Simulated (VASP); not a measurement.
# RaBr2 (P-3m1) in VASP: further runs, part 2 of 2

VASP 6.6.1. Earlier steps stand in the parts before.

## (4) Relaxation of shape and atoms at fixed volume, PBE

This run uses another cell than the first one, of 59.50 Å³/atom.

INCAR

```
PREC = Accurate
ENCUT = 600
EDIFF = 1E-6
ISMEAR = 0
SIGMA = 0.05
LREAL = False
LASPH = True
NELM = 80
ALGO = Fast
ISIF = 4
LWAVE = False
LCHARG = False
GGA = PE
IBRION = 2
NSW = 60
EDIFFG = -0.01
```

KPOINTS

```
regular mesh
0
Gamma
  6 6 4
```

POSCAR

```
RaBr2
1.0
    5.1354640622      0.0000000000      0.0000000000
   -2.5677320311      4.4474423381      0.0000000000
    0.0000000000      0.0000000000      7.8151084633
Ra Br
1 2
Direct
    0.0000000000      0.0000000000      0.0000000000
    0.3333333333      0.6666666667      0.1971764170
    0.6666666667      0.3333333333      0.8028235830
```

Potentials or basis: VASP PAW PBE potentials, release 64 (Ra_sv, Br).

Started as:

```sh
$ cat potpaw_PBE.64/Ra_sv/POTCAR potpaw_PBE.64/Br/POTCAR > POTCAR
$ mpirun -np 1 vasp_std > vasp.out
```

OUTCAR:

```text
PREC = Accurate
   ENCUT = 600
   EDIFF = 1E-6
   ISMEAR = 0
   LREAL = False
   LASPH = True
   NELM = 80
   ISIF = 4
   GGA = PE
   IBRION = 2
   NSW = 60
   EDIFFG = -0.01

 ion  position               nearest neighbor table
   1  0.000  0.000  0.000-
   2  0.333  0.667  0.197-
   3  0.667  0.333  0.803-

  LATTYP: Found a hexagonal cell.
 ALAT       =     5.1354640622
 C/A-ratio  =     1.5217920657

  Lattice vectors:

 A1 = (   5.1354640622,   0.0000000000,   0.0000000000)
 A2 = (  -2.5677320311,   4.4474423381,   0.0000000000)
 A3 = (   0.0000000000,   0.0000000000,   7.8151084633)

Analysis of symmetry for initial positions (statically):
=====================================================================
 Subroutine PRICEL returns:
 Original cell was already a primitive cell.

 Routine SETGRP: Setting up the symmetry group for a
 hexagonal supercell.

 Subroutine GETGRP returns: Found 12 space group operations
 (whereof 12 operations were pure point group operations)
 out of a pool of 24 trial point group operations.

The static configuration has the point symmetry D_3d.

Analysis of symmetry for dynamics (positions and initial velocities):
=====================================================================
 Subroutine PRICEL returns:
 Original cell was already a primitive cell.

 Routine SETGRP: Setting up the symmetry group for a
 hexagonal supercell.

 Subroutine GETGRP returns: Found 12 space group operations
 (whereof 12 operations were pure point group operations)
 out of a pool of 24 trial point group operations.

The dynamic configuration has the point symmetry D_3d.

 Subroutine INISYM returns: Found 12 space group operations
 (whereof 12 operations are pure point group operations),
 and found     1 'primitive' translations

----------------------------------------------------------------------------------------

                                     Primitive cell

  volume of cell :     178.4946

  direct lattice vectors                    reciprocal lattice vectors
     5.135464062  0.000000000  0.000000000     0.194724369  0.112424167  0.000000000
    -2.567732031  4.447442338  0.000000000     0.000000000  0.224848334  0.000000000
     0.000000000  0.000000000  7.815108463     0.000000000  0.000000000  0.127957277

  length of vectors
     5.135464062  5.135464062  7.815108463     0.224848334  0.224848334  0.127957277

  position of ions in fractional coordinates (direct lattice)
     0.000000000  0.000000000  0.000000000
     0.333333333  0.666666667  0.197176417
     0.666666667  0.333333333  0.802823583

  ion indices of the primitive-cell ions
   primitive index   ion index
                 1           1
                 2           2
                 3           3

----------------------------------------------------------------------------------------

 KPOINTS: regular mesh

Automatic generation of k-mesh.
 Grid dimensions read from file:
 generate k-points for:    6    6    4

 Generating k-lattice:

  Cartesian coordinates                     Fractional coordinates (reciprocal lattice)
     0.032454062  0.018737361  0.000000000     0.166666667  0.000000000  0.000000000
     0.000000000  0.037474722  0.000000000     0.000000000  0.166666667  0.000000000
     0.000000000  0.000000000  0.031989319     0.000000000  0.000000000  0.250000000

  Length of vectors
     0.037474722  0.037474722  0.031989319

  Shift w.r.t. Gamma in fractional coordinates (k-lattice)
     0.000000000  0.000000000  0.000000000

 Subroutine IBZKPT returns following result:
 ===========================================

 Found     24 irreducible k-points:

 Following reciprocal coordinates:
            Coordinates               Weight
  0.000000  0.000000  0.000000      1.000000
  0.166667  0.000000  0.000000      6.000000
  0.333333  0.000000  0.000000      6.000000
  0.500000  0.000000  0.000000      3.000000
  0.166667  0.166667  0.000000      6.000000
  0.333333  0.166667  0.000000     12.000000
[... 16 lines left out ...]
  0.333333  0.166667  0.500000     12.000000
  0.333333  0.333333  0.500000      2.000000
   k-points           NKPTS =     24   k-points in BZ     NKDIM =     24   number of bands    NBANDS=     16
   number of dos      NEDOS =    301   number of ions     NIONS =      3
   total plane-waves  NPLWV = 112896
   dimension x,y,z NGX =    42 NGY =   42 NGZ =   64
   dimension x,y,z NGXF=    84 NGYF=   84 NGZF=  128
   ions per type =               1   2
   NGX,Y,Z   is equivalent  to a cutoff of  13.60, 13.60, 13.61 a.u.
   NGXF,Y,Z  is equivalent  to a cutoff of  27.19, 27.19, 27.23 a.u.
 SYSTEM =  unknown system
   PREC   = accura    normal or accurate (medium, high low for compatibility)
   ISTART =      0    job   : 0-new  1-cont  2-samecut
   ICHARG =      2    charge: 1-file 2-atom 10-const
   ISPIN  =      1    spin polarized calculation?
   LNONCOLLINEAR =      F non collinear calculations
   LSORBIT =      F    spin-orbit coupling
   LASPH  =      T    aspherical Exc in radial PAW
   ENCUT  =  600.0 eV  44.10 Ry    6.64 a.u.  10.26 10.26 15.61*2*pi/ulx,y,z
   NELM   =     80;   NELMIN=  2; NELMDL= -5     # of ELM steps
   EDIFF  = 0.1E-05   stopping-criterion for ELM
   LREAL  =      F    real-space projection
   EDIFFG = -.1E-01   stopping-criterion for IOM
   NSW    =     60    number of steps for IOM
   IBRION =      2    ionic relax: 0-MD 1-quasi-New 2-CG
   NFREE  =      1    steps in history (QN), initial steepest desc. (CG)
   ISIF   =      4    stress and relaxation
   ISYM   =      2    0-nonsym 1-usesym 2-fastsym
   POTIM  = 0.5000    time-step for ionic-motion
   TEBEG  =    0.0;   TEEND  =   0.0 temperature during run
   PSTRESS=    0.0 pullay stress
   NELECT =      24.0000    total number of electrons
   NUPDOWN=      -1.0000    fix difference up-down
   EMIN   =  10.00;   EMAX   =-10.00  energy-range for DOS
   EFERMI =   0.00;   METHOD = LEGACY
   ISMEAR =     0;   SIGMA  =   0.05  broadening in eV -4-tet -1-fermi 0-gaus
   EFERMI_NEDOS =   21; number of points for ismear=-14 and -15
   IALGO  =     68    algorithm
   IMIX   =      4    mixing-type and parameters
     AMIX     =   0.40;   BMIX     =  1.00
     AMIX_MAG =   1.60;   BMIX_MAG =  1.00
  volume/ion in A,a.u.               =      59.50       401.51
  Fermi-wavevector in a.u.,A,eV,Ry     =   0.838694  1.584902  9.570443  0.703408
  Thomas-Fermi vector in A             =   1.952791
   LORBIT       =      0    0 simple, 1 ext, 2 COOP (PROOUT), +10 PAW based schemes
   GGA     = PE    functional components
   LHFCALC =     F    Hartree Fock is set to
   AEXX    =    0.0000 exact exchange contribution
   IVDW    =     0    specifies the selected vdW correction
   LEPSILON=     F    determine dielectric tensor
   LRPA    =     F    only Hartree local field effects (RPA)
 conjugate gradient relaxation of ions
 non-spin polarized calculation
 RMM-DIIS sequential band-by-band and
 Gauss-broadening in eV      SIGMA  =   0.05
  energy-cutoff  :      600.00
  volume of cell :      178.49
 maximum number of plane-waves:      5977
 NGX is ok and might be reduce to    42
   NGX = 21   NGY = 21   NGZ = 31

 number of electron      23.9999997 magnetization

 Free energy of the ion-electron system (eV)
  ---------------------------------------------------
  ext. energy  EPLUGINS =         0.00000000
  ---------------------------------------------------
  free energy    TOTEN  =       -10.96626129 eV

  energy without entropy =      -10.96626129  energy(sigma->0) =      -10.96626129

 E-fermi :  -2.1738     XC(G=0):  -6.0746

 val. band max:       -2.4394141920   @ k =   0.1667   0.0000   0.0000
 cond. band min:       1.9482781497   @ k =   0.0000   0.0000   0.0000
 fundamental gap:      4.3876923416
 Fermi energy:        -2.1737794990

 k-point     1 :       0.0000    0.0000    0.0000
  band No.  band energies     occupation
      1     -29.8650      2.00000
      2     -14.7641      2.00000
      3     -14.7583      2.00000
      4     -11.5643      2.00000
      5     -11.5643      2.00000
      6     -11.4543      2.00000
[... 8 lines left out ...]
     15       3.6088      0.00000
     16       4.5242      0.00000
[... 420 lines left out ...]
  band No.  band energies     occupation
      1     -29.8588      2.00000
      2     -14.8059      2.00000
      3     -14.8059      2.00000
      4     -11.6834      2.00000
      5     -11.5017      2.00000
      6     -11.5017      2.00000
[... 8 lines left out ...]
     15       3.8684      0.00000
     16       5.1816      0.00000

------------------------ aborting loop because EDIFF is reached ----------------------------------------

  FORCE on cell =-STRESS in cart. coord.  units (eV):
  Direction    XX          YY          ZZ          XY          YZ          ZX
  --------------------------------------------------------------------------------------
  -------------------------------------------------------------------------------------
  Total       -0.0764737     -0.0764737     -0.0372037     -0.0000000      0.0000000      0.0000000
  in kB       -0.6864326     -0.6864326     -0.3339426     -0.0000000      0.0000000      0.0000000
  external PRESSURE =      -0.5689359 kB  Pullay stress =       0.0000000 kB

 VOLUME and BASIS-vectors are now :
 -----------------------------------------------------------------------------
  energy-cutoff  :      600.00
  volume of cell :      178.49
      direct lattice vectors                 reciprocal lattice vectors
     5.135464062  0.000000000  0.000000000     0.194724369  0.112424167  0.000000000
    -2.567732031  4.447442338  0.000000000     0.000000000  0.224848334  0.000000000
     0.000000000  0.000000000  7.815108463     0.000000000  0.000000000  0.127957277

 POSITION                                       TOTAL-FORCE (eV/Angst)
 -----------------------------------------------------------------------------------
      0.00000      0.00000      0.00000        -0.000000      0.000000      0.000000
     -0.00000      2.96496      1.54096         0.000000      0.000000     -0.004364
      2.56773      1.48248      6.27415        -0.000000     -0.000000      0.004364
 -----------------------------------------------------------------------------------
    total drift:                                0.000000      0.000000      0.000000

  FREE ENERGIE OF THE ION-ELECTRON SYSTEM (eV)
  ---------------------------------------------------
  free  energy   TOTEN  =       -10.9662612923 eV

  energy  without entropy=      -10.9662612923  energy(sigma->0) =      -10.96626129

 reached required accuracy - stopping structural energy minimisation
```

OSZICAR:

```text
N       E                     dE             d eps       ncg     rms          rms(c)
DAV:   1     0.220314929001E+03    0.22031E+03   -0.97047E+03   768   0.134E+03
DAV:   2     0.149633562142E+02   -0.20535E+03   -0.20197E+03  1304   0.252E+02
DAV:   3    -0.106490380306E+02   -0.25612E+02   -0.25592E+02   824   0.996E+01
[... 16 lines left out ...]
RMM:  20    -0.109662812029E+02    0.15136E-04   -0.12012E-05   739   0.133E-02    0.145E-01
RMM:  21    -0.109662729722E+02    0.82307E-05   -0.71571E-06   650   0.108E-02    0.115E-01
RMM:  22    -0.109662656937E+02    0.72785E-05   -0.11341E-05   732   0.135E-02    0.700E-02
RMM:  23    -0.109662616358E+02    0.40579E-05   -0.13310E-05   826   0.150E-02    0.201E-02
RMM:  24    -0.109662612923E+02    0.34350E-06   -0.15003E-06   493   0.704E-03
   1 F= -.10966261E+02 E0= -.10966261E+02  d E =-.109663E+02
```

Run time: 74 s. Hardware: 1 thread of Intel Xeon 6975P-C (Granite Rapids), shared host; peak memory 0.4 GiB.

Results:

- Free energy: -10.9663 eV
- Pressure after relaxing: -0.1 GPa
- Largest force after relaxing: 0.004 eV/Å
- Band gap on the k mesh: 4.39 eV (least direct gap 4.41 eV)

Forces on the atoms (eV/Å):
```
Ra   0.000  0.000  0.000
Br   0.000  0.000 -0.004
Br   0.000  0.000  0.004
```

Final structure:
```
Ra Br
1.0
     5.13546    0.00000    0.00000
    -2.56773    4.44744    0.00000
     0.00000    0.00000    7.81511
Ra Br
1 2
Direct
  0.00000 0.00000 0.00000
  0.33333 0.66667 0.19718
  0.66667 0.33333 0.80282
```

Caveat: the relaxation stopped at its first step, so nothing moved; spin-orbit coupling is left out, which moves the levels of the heavy elements; this functional lacks dispersion, which binds layers or chains, so the pressure and a relaxed spacing across them are unreliable. A k mesh can miss the band edges.

## (5) Single point, PBE

INCAR

```
  PREC = Accurate
  ENCUT = 520
  EDIFF = 1E-6
  ISMEAR = 0
  SIGMA = 0.05
  LREAL = F
  LASPH = T
  NELM = 100
  ALGO = Fast
  ISIF = 2
  LWAVE = F
  LCHARG = T
  GGA = PE
  LELF = T
  LVHAR = T
  NBANDS = 60
```

KPOINTS

```
Automatic mesh
0
Gamma
  3 3 3
```

POSCAR

```
RaBr2
1.0
   10.2572152534      0.0000000001      0.0000000000
   -5.1286076268      8.8830089815      0.0000000000
    0.0000000000      0.0000000000      7.8046743942
Ra Br
4 8
Direct
    0.0000000000      0.0000000000      0.0000000000
    0.0000000000      0.5000000000      0.0000000000
    0.5000000000      0.0000000000      0.0000000000
    0.5000000000      0.5000000000      0.0000000000
    0.1666666667      0.3333333333      0.1971764170
    0.3333333333      0.1666666667      0.8028235830
    0.1666666667      0.8333333333      0.1971764170
    0.3333333333      0.6666666667      0.8028235830
    0.6666666667      0.3333333333      0.1971764170
    0.8333333333      0.1666666667      0.8028235830
    0.6666666667      0.8333333333      0.1971764170
    0.8333333333      0.6666666667      0.8028235830
```

Started as:

```sh
$ cat potpaw_PBE.64/Ra_sv/POTCAR potpaw_PBE.64/Br/POTCAR > POTCAR
$ mpirun -np 1 vasp_std > vasp.out
```

Wall time 9.3 min (1 thread of Intel Xeon 6975P-C (Granite Rapids), shared host); peak memory 0.89 GiB.

Results (log left out):

```
Free energy            : -43.8683 eV
Pressure               : 0.0 GPa
Largest force          : 0.009 eV/Å
Band gap on the k mesh : 4.40 eV
```

Forces on the atoms (eV/Å):
```
Ra   0.000  0.000  0.000
Ra   0.000  0.000  0.000
Ra   0.000  0.000  0.000
Ra   0.000  0.000  0.000
Br   0.000  0.000  0.009
Br   0.000  0.000 -0.009
Br   0.000  0.000  0.009
Br   0.000  0.000 -0.009
Br   0.000  0.000  0.009
Br   0.000  0.000 -0.009
Br   0.000  0.000  0.009
Br   0.000  0.000 -0.009
```

Levels at points of the mesh, in eV from the valence-band top:
```tsv
k point	band 45	band 46	band 47	band 48	band 49	band 50	band 51	band 52
(0.00, 0.00, 0.00)	-0.17	-0.13	-0.13	-0.02	4.40	5.36	5.36	5.36
```

Caveat: spin-orbit coupling is left out, which moves the levels of the heavy elements; this functional lacks dispersion, which binds layers or chains, so the pressure and a relaxed spacing across them are unreliable. A k mesh can miss the band edges.

## (6) Summary

| task | cell | k mesh | cutoff (eV) | gap on the mesh (eV) | pressure (GPa) | largest force (eV/Å) |
| --- | --- | --- | --- | --- | --- | --- |
| single point | a = 5.030, b = 5.030, c = 8.114 Å, angles 90.0, 90.0, 120.0°, 3 atoms, atomic positions A | 4 × 4 × 4 | 520 | 3.89 | -2.2 | 0.91 |
| single point | a = 5.135, b = 5.135, c = 7.815 Å, angles 90.0, 90.0, 120.0°, 3 atoms, atomic positions B | 6 × 6 × 4 | 520 | 4.39 | -0.1 | 0.01 |
| relaxation of shape and atoms at fixed volume | relaxed from a = 5.135, b = 5.135, c = 7.815 Å, angles 90.0, 90.0, 120.0°, 3 atoms, atomic positions B | 6 × 6 × 4 | 600 | 4.39 | -0.1 | - |
| single point | a = 10.257, b = 10.257, c = 7.805 Å, angles 90.0, 90.0, 120.0°, 12 atoms, atomic positions C | 3 × 3 × 3 | 520 | 4.40 | 0.0 | 0.01 |

Alike in all rows: level PBE; potentials or basis VASP PAW PBE potentials, release 64 (Ra_sv, Br); no spin polarisation; smearing gaussian 0.05 eV.

Caveats: spin-orbit coupling is left out, which moves the levels of the heavy elements; this functional lacks dispersion, which binds layers or chains, so the pressure and a relaxed spacing across them are unreliable; the relaxation stopped at its first step, so nothing moved (at least some runs).

Absolute energies hang on the potentials; compare differences alone.
